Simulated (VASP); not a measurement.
# TiSi (C2/m) in VASP: notebook

Runs on TiSi. Level: LDA. Tasks: single point.

Everything below comes from runs of VASP 6.6.1. Logs are shortened: lines on timing, memory, paths and dates and some standing lists are left out, and cuts for length are marked.

## Step 1: The cell of the first run

Symmetry: C2/m, No. 12, monoclinic system. Conventional cell: a = 3.636 Å, b = 4.235 Å, c = 3.808 Å, α = 90.00°, β = 95.01°, γ = 90.00°. Within 3.3 Å of Ti (site symmetry 2/m) lie 8 Si at 2.51 to 2.85 Å and 4 Ti at 2.79 Å. Si (site symmetry 2/m) has 8 Ti at 2.51 to 2.85 Å and 4 Si at 2.79 Å within 3.3 Å.

## Step 2: Single point, LDA (strain +0.0875 x Voigt [0, 0, 0, 0, 1, 0])

INCAR reads:

```
ALGO = Normal
EDIFF = 1E-6
ENCUT = 520
ISIF = 2
ISMEAR = 0
LASPH = T
LCHARG = T
LELF = T
LREAL = F
LVHAR = T
LWAVE = F
NBANDS = 15
NELM = 100
PREC = Accurate
SIGMA = 0.15
```

KPOINTS reads:

```
k-points
0
Gamma
  18 18 12
```

POSCAR reads:

```
TiSi
1.0
    1.8161780000     -2.1176240000      0.0794577875
    1.8161780000      2.1176240000      0.0794577875
    0.1664221125      0.0000000000      3.8039340000
Ti Si
1 1
Direct
    0.5000000000      0.5000000000      0.0000000000
    0.0000000000      0.0000000000      0.5000000000
```

Potentials or basis: VASP PAW LDA potentials, release 64 (Ti_sv, Si).

Started as:

```
cat potpaw_LDA.64/Ti_sv/POTCAR potpaw_LDA.64/Si/POTCAR > POTCAR
mpirun -np 1 vasp_std > vasp.out
```

OUTCAR:

```text
EDIFF = 1E-6
   ENCUT = 520
   ISIF = 2
   ISMEAR = 0
   LASPH = T
   LREAL = F
   NELM = 100
   PREC = Accurate

 ion  position               nearest neighbor table
   1  0.500  0.500  0.000-   2 2.51   2 2.51   2 2.74   2 2.74   2 2.85   2 2.85   2 2.85   2 2.85

   2  0.000  0.000  0.500-   1 2.51   1 2.51   1 2.74   1 2.74   1 2.85   1 2.85   1 2.85   1 2.85

  LATTYP: Found a base centered monoclinic cell.
 ALAT       =     3.6358306163
 B/A-ratio  =     1.1648639463
 C/A-ratio  =     1.0472360088
 COS(beta)  =    -0.0873328395

  Lattice vectors:

 A1 = (  -1.8161780000,   2.1176240000,  -0.0794577875)
 A2 = (  -1.8161780000,  -2.1176240000,  -0.0794577875)
 A3 = (   0.1664221125,   0.0000000000,   3.8039340000)

Analysis of symmetry for initial positions (statically):
=====================================================================
 Subroutine PRICEL returns:
 Original cell was already a primitive cell.

 Routine SETGRP: Setting up the symmetry group for a
 base centered monoclinic supercell.

 Subroutine GETGRP returns: Found  4 space group operations
 (whereof  4 operations were pure point group operations)
 out of a pool of  4 trial point group operations.

The static configuration has the point symmetry C_2h.

Analysis of symmetry for dynamics (positions and initial velocities):
=====================================================================
 Subroutine PRICEL returns:
 Original cell was already a primitive cell.

 Routine SETGRP: Setting up the symmetry group for a
 base centered monoclinic supercell.

 Subroutine GETGRP returns: Found  4 space group operations
 (whereof  4 operations were pure point group operations)
 out of a pool of  4 trial point group operations.

The dynamic configuration has the point symmetry C_2h.

 Subroutine INISYM returns: Found  4 space group operations
 (whereof  4 operations are pure point group operations),
 and found     1 'primitive' translations

----------------------------------------------------------------------------------------

                                     Primitive cell

  volume of cell :      29.2037

  direct lattice vectors                    reciprocal lattice vectors
     1.816178000 -2.117624000  0.079457788     0.275831370 -0.236113682 -0.012067622
     1.816178000  2.117624000  0.079457788     0.275831370  0.236113682 -0.012067622
     0.166422112  0.000000000  3.803934000    -0.011523307  0.000000000  0.263389884

  length of vectors
[... 87 lines left out ...]
   NFREE  =      0    steps in history (QN), initial steepest desc. (CG)
   ISIF   =      2    stress and relaxation
   ISYM   =      2    0-nonsym 1-usesym 2-fastsym
   POTIM  = 0.5000    time-step for ionic-motion
   TEBEG  =    0.0;   TEEND  =   0.0 temperature during run
   PSTRESS=    0.0 pullay stress
   NELECT =      16.0000    total number of electrons
   NUPDOWN=      -1.0000    fix difference up-down
   EMIN   =  10.00;   EMAX   =-10.00  energy-range for DOS
   EFERMI =   0.00;   METHOD = LEGACY
   ISMEAR =     0;   SIGMA  =   0.15  broadening in eV -4-tet -1-fermi 0-gaus
   EFERMI_NEDOS =   21; number of points for ismear=-14 and -15
   IALGO  =     38    algorithm
   IMIX   =      4    mixing-type and parameters
     AMIX     =   0.40;   BMIX     =  1.00
     AMIX_MAG =   1.60;   BMIX_MAG =  1.00
  volume/ion in A,a.u.               =      14.60        98.54
  Fermi-wavevector in a.u.,A,eV,Ry     =   1.339580  2.531440 24.415322  1.794476
  Thomas-Fermi vector in A             =   2.467961
   LORBIT       =      0    0 simple, 1 ext, 2 COOP (PROOUT), +10 PAW based schemes
   GGA     = CA    functional components
   LHFCALC =     F    Hartree Fock is set to
   AEXX    =    0.0000 exact exchange contribution
   IVDW    =     0    specifies the selected vdW correction
   LEPSILON=     F    determine dielectric tensor
   LRPA    =     F    only Hartree local field effects (RPA)
 non-spin polarized calculation
 Gauss-broadening in eV      SIGMA  =   0.15
  energy-cutoff  :      520.00
  volume of cell :       29.20
 maximum number of plane-waves:       799
 NGX is ok and might be reduce to    24
   NGX = 11   NGY = 11   NGZ = 15

 number of electron      16.0000005 magnetization

 Free energy of the ion-electron system (eV)
  ---------------------------------------------------
  ext. energy  EPLUGINS =         0.00000000
  ---------------------------------------------------
  free energy    TOTEN  =       -15.63509335 eV

  energy without entropy =      -15.62178375  energy(sigma->0) =      -15.62843855

 E-fermi :   9.9544     XC(G=0): -11.9289

 val. band max:        9.9528550266   @ k =  -0.2222   0.3889   0.2500
 cond. band min:       9.9576523011   @ k =  -0.2778   0.1667   0.3333
 fundamental gap:      0.0047972745
 Fermi energy:         9.9544152920

 k-point     1 :       0.0000    0.0000    0.0000
  band No.  band energies     occupation
      1     -46.0188      2.00000
      2     -22.8130      2.00000
      3     -22.3973      2.00000
      4     -22.2871      2.00000
      5      -1.6536      2.00000
      6       7.6074      2.00000
      7       8.4417      2.00000
      8       8.8631      2.00000
      9      11.5551      0.00000
     10      12.2039      0.00000
     11      12.8273      0.00000
     12      15.1586      0.00000
     13      15.9127      0.00000
     14      16.3871      0.00000
[... 401 lines left out ...]
      2     -22.7824      2.00000
      3     -22.5818      2.00000
      4     -22.3337      2.00000
      5      -0.6956      2.00000
      6       7.8192      2.00000
      7       8.1348      2.00000
      8       8.6802      2.00000
      9      11.6351      0.00000
     10      11.8679      0.00000
     11      12.2877      0.00000
     12      13.2546      0.00000
     13      16.3457      0.00000
     14      16.7712      0.00000
     15      20.3632      0.00000

 [... further k-points ...]
[... 5 lines left out ...]
  --------------------------------------------------------------------------------------
  -------------------------------------------------------------------------------------
  Total       -0.8493178     -1.3834903     -0.9253308      0.0000000      0.0000000     -2.2984690
  in kB      -46.5953541    -75.9011832    -50.7655877      0.0000000      0.0000000   -126.0988314
  external PRESSURE =     -57.7540417 kB  Pullay stress =       0.0000000 kB

 VOLUME and BASIS-vectors are now :
 -----------------------------------------------------------------------------
  energy-cutoff  :      520.00
  volume of cell :       29.20
      direct lattice vectors                 reciprocal lattice vectors
     1.816178000 -2.117624000  0.079457788     0.275831370 -0.236113682 -0.012067622
     1.816178000  2.117624000  0.079457788     0.275831370  0.236113682 -0.012067622
     0.166422112  0.000000000  3.803934000    -0.011523307  0.000000000  0.263389884

 POSITION                                       TOTAL-FORCE (eV/Angst)
 -----------------------------------------------------------------------------------
      1.81618      0.00000      0.07946        -0.000000     -0.000000      0.000000
      0.08321      0.00000      1.90197         0.000000      0.000000      0.000000
 -----------------------------------------------------------------------------------
    total drift:                               -0.000000     -0.000000     -0.000000

  FREE ENERGIE OF THE ION-ELECTRON SYSTEM (eV)
  ---------------------------------------------------
  free  energy   TOTEN  =       -15.6350933462 eV

  energy  without entropy=      -15.6217837509  energy(sigma->0) =      -15.62843855
```

OSZICAR:

```text
N       E                     dE             d eps       ncg     rms          rms(c)
DAV:   1     0.118047536126E+03    0.11805E+03   -0.80796E+03 31132   0.118E+03
DAV:   2    -0.703586315543E+01   -0.12508E+03   -0.11965E+03 32825   0.318E+02
DAV:   3    -0.167364782987E+02   -0.97006E+01   -0.94674E+01 55354   0.746E+01
DAV:   4    -0.171845588340E+02   -0.44808E+00   -0.44751E+00 34322   0.133E+01
DAV:   5    -0.171983641257E+02   -0.13805E-01   -0.13804E-01 44045   0.218E+00    0.112E+01
DAV:   6    -0.158627922544E+02    0.13356E+01   -0.45299E+00 37036   0.299E+01    0.394E+00
DAV:   7    -0.156592171662E+02    0.20358E+00   -0.59286E-01 35626   0.105E+01    0.282E+00
DAV:   8    -0.156400099173E+02    0.19207E-01   -0.13751E-01 38845   0.393E+00    0.803E-01
DAV:   9    -0.156349538762E+02    0.50560E-02   -0.25308E-02 35220   0.227E+00    0.343E-01
DAV:  10    -0.156351079655E+02   -0.15409E-03   -0.20238E-03 41058   0.496E-01    0.661E-02
DAV:  11    -0.156350939582E+02    0.14007E-04   -0.25328E-04 36928   0.134E-01    0.529E-02
DAV:  12    -0.156350938940E+02    0.64181E-07   -0.17363E-05 37661   0.453E-02    0.210E-02
DAV:  13    -0.156350933462E+02    0.54784E-06   -0.24295E-06 33560   0.149E-02
   1 F= -.15635093E+02 E0= -.15628439E+02  d E =-.133096E-01
```

Wall time 3 min (1 thread of Intel Xeon Platinum 8488C (Sapphire Rapids), shared host); peak memory 0.51 GiB.

What came out:

```yaml
Free_energy: -15.6351 eV
Pressure: -5.8 GPa
Band_gap_on_the_k_mesh: zero (band 8 reaches 10.64 eV, above the bottom of band 9 at 9.09 eV)
```

Caveat: the cell differs from its parent crystal (strain +0.0875 x Voigt [0, 0, 0, 0, 1, 0]).

## Step 3: Single point, LDA (strain -0.1000 x Voigt [0, 0, 0, 0, 1, 0])

INCAR reads:

```
  ALGO = Normal
  EDIFF = 1E-6
  ENCUT = 520
  ISIF = 2
  ISMEAR = 0
  LASPH = True
  LCHARG = False
  LREAL = False
  LWAVE = False
  NBANDS = 15
  NELM = 100
  PREC = Accurate
  SIGMA = 0.15
```

KPOINTS is that of step 2.

POSCAR reads:

```
TiSi
1.0
    1.8161780000     -2.1176240000     -0.0908089000
    1.8161780000      2.1176240000     -0.0908089000
   -0.1901967000      0.0000000000      3.8039340000
Ti Si
1 1
Direct
    0.5000000000      0.5000000000      0.0000000000
    0.0000000000      0.0000000000      0.5000000000
```

Potentials or basis: VASP PAW LDA potentials, release 64 (Ti_sv, Si).

Started as:

```
cat potpaw_LDA.64/Ti_sv/POTCAR potpaw_LDA.64/Si/POTCAR > POTCAR
mpirun -np 1 vasp_std > vasp.out
```

OUTCAR:

```text
EDIFF = 1E-6
   ENCUT = 520
   ISIF = 2
   ISMEAR = 0
   LASPH = True
   LREAL = False
   NELM = 100
   PREC = Accurate

 ion  position               nearest neighbor table
   1  0.500  0.500  0.000-   2 2.50   2 2.50   2 2.76   2 2.76   2 2.85   2 2.85   2 2.85   2 2.85

   2  0.000  0.000  0.500-   1 2.50   1 2.50   1 2.76   1 2.76   1 2.85   1 2.85   1 2.85   1 2.85

  LATTYP: Found a base centered monoclinic cell.
 ALAT       =     3.6368936108
 B/A-ratio  =     1.1645234789
 C/A-ratio  =     1.0472360088
 COS(beta)  =    -0.0997506234

  Lattice vectors:

 A1 = (   1.8161780000,  -2.1176240000,  -0.0908089000)
 A2 = (   1.8161780000,   2.1176240000,  -0.0908089000)
 A3 = (  -0.1901967000,   0.0000000000,   3.8039340000)

Analysis of symmetry for initial positions (statically):
=====================================================================
 Subroutine PRICEL returns:
 Original cell was already a primitive cell.

 Routine SETGRP: Setting up the symmetry group for a
 base centered monoclinic supercell.

 Subroutine GETGRP returns: Found  4 space group operations
 (whereof  4 operations were pure point group operations)
 out of a pool of  4 trial point group operations.

[... 169 lines left out ...]

 k-point     1 :       0.0000    0.0000    0.0000
  band No.  band energies     occupation
      1     -46.0082      2.00000
      2     -22.8028      2.00000
      3     -22.3882      2.00000
      4     -22.2785      2.00000
      5      -1.6477      2.00000
      6       7.6163      2.00000
      7       8.4646      2.00000
      8       8.8690      2.00000
      9      11.5438      0.00000
     10      12.1929      0.00000
     11      12.8357      0.00000
     12      15.1751      0.00000
     13      15.9165      0.00000
     14      16.4167      0.00000
[... 401 lines left out ...]
      2     -22.7726      2.00000
      3     -22.5725      2.00000
      4     -22.3249      2.00000
      5      -0.6890      2.00000
      6       7.8094      2.00000
      7       8.1656      2.00000
      8       8.6868      2.00000
      9      11.6158      0.00000
     10      11.8834      0.00000
     11      12.2514      0.00000
     12      13.3169      0.00000
     13      16.3755      0.00000
     14      16.7830      0.00000
     15      20.3632      0.00000

 [... further k-points ...]
[... 5 lines left out ...]
  --------------------------------------------------------------------------------------
  -------------------------------------------------------------------------------------
  Total       -0.6673638     -1.3772139     -0.7877570      0.0000000      0.0000000      2.6353233
  in kB      -36.6344848    -75.6012278    -43.2433900      0.0000000      0.0000000    144.6642958
  external PRESSURE =     -51.8263675 kB  Pullay stress =       0.0000000 kB

 VOLUME and BASIS-vectors are now :
 -----------------------------------------------------------------------------
  energy-cutoff  :      520.00
  volume of cell :       29.19
      direct lattice vectors                 reciprocal lattice vectors
     1.816178000 -2.117624000 -0.090808900     0.275993395 -0.236113682  0.013799670
     1.816178000  2.117624000 -0.090808900     0.275993395  0.236113682  0.013799670
    -0.190196700  0.000000000  3.803934000     0.013177230  0.000000000  0.263544600

 POSITION                                       TOTAL-FORCE (eV/Angst)
 -----------------------------------------------------------------------------------
      1.81618      0.00000     -0.09081        -0.000000     -0.000000      0.000000
     -0.09510      0.00000      1.90197         0.000000      0.000000      0.000000
 -----------------------------------------------------------------------------------
    total drift:                               -0.000000     -0.000000     -0.000000

  FREE ENERGIE OF THE ION-ELECTRON SYSTEM (eV)
  ---------------------------------------------------
  free  energy   TOTEN  =       -15.6046576355 eV

  energy  without entropy=      -15.5912948226  energy(sigma->0) =      -15.59797623
```

Run time: 2.9 min. Hardware: 1 thread of Intel Xeon Platinum 8488C (Sapphire Rapids), shared host; peak memory 0.51 GiB.

Results:

```yaml
Free_energy: -15.6047 eV
Pressure: -5.2 GPa
Band_gap_on_the_k_mesh: zero (band 8 reaches 10.65 eV, above the bottom of band 9 at 9.09 eV)
```

Levels at points of the mesh, in eV from the Fermi level:
| k point | band 4 | band 5 | band 6 | band 7 | band 8 | band 9 | band 10 | band 11 | band 12 | band 13 |
| --- | --- | --- | --- | --- | --- | --- | --- | --- | --- | --- |
| (0.00, 0.00, 0.00) | -32.23 | -11.60 | -2.34 | -1.49 | -1.08 | 1.59 | 2.24 | 2.88 | 5.22 | 5.96 |
| (0.50, 0.00, 0.00) | -32.24 | -7.51 | -6.22 | -2.84 | -0.81 | 1.66 | 2.30 | 4.28 | 4.30 | 6.08 |
| (0.50, 0.50, 0.00) | -32.61 | -5.77 | -3.64 | -1.37 | -1.22 | -0.83 | -0.45 | 3.06 | 3.16 | 4.21 |
| (0.00, 0.00, 0.50) | -32.23 | -10.22 | -6.35 | -0.85 | 0.12 | 1.08 | 1.75 | 2.95 | 7.02 | 7.93 |
| (0.50, 0.00, 0.50) | -32.24 | -7.87 | -4.71 | -2.37 | -1.65 | 1.23 | 1.76 | 1.94 | 3.40 | 5.93 |
| (0.50, 0.50, 0.50) | -32.63 | -4.78 | -3.79 | -3.29 | -3.09 | 2.08 | 2.59 | 2.72 | 4.11 | 4.24 |

Caveat: the cell differs from its parent crystal (strain -0.1000 x Voigt [0, 0, 0, 0, 1, 0]).
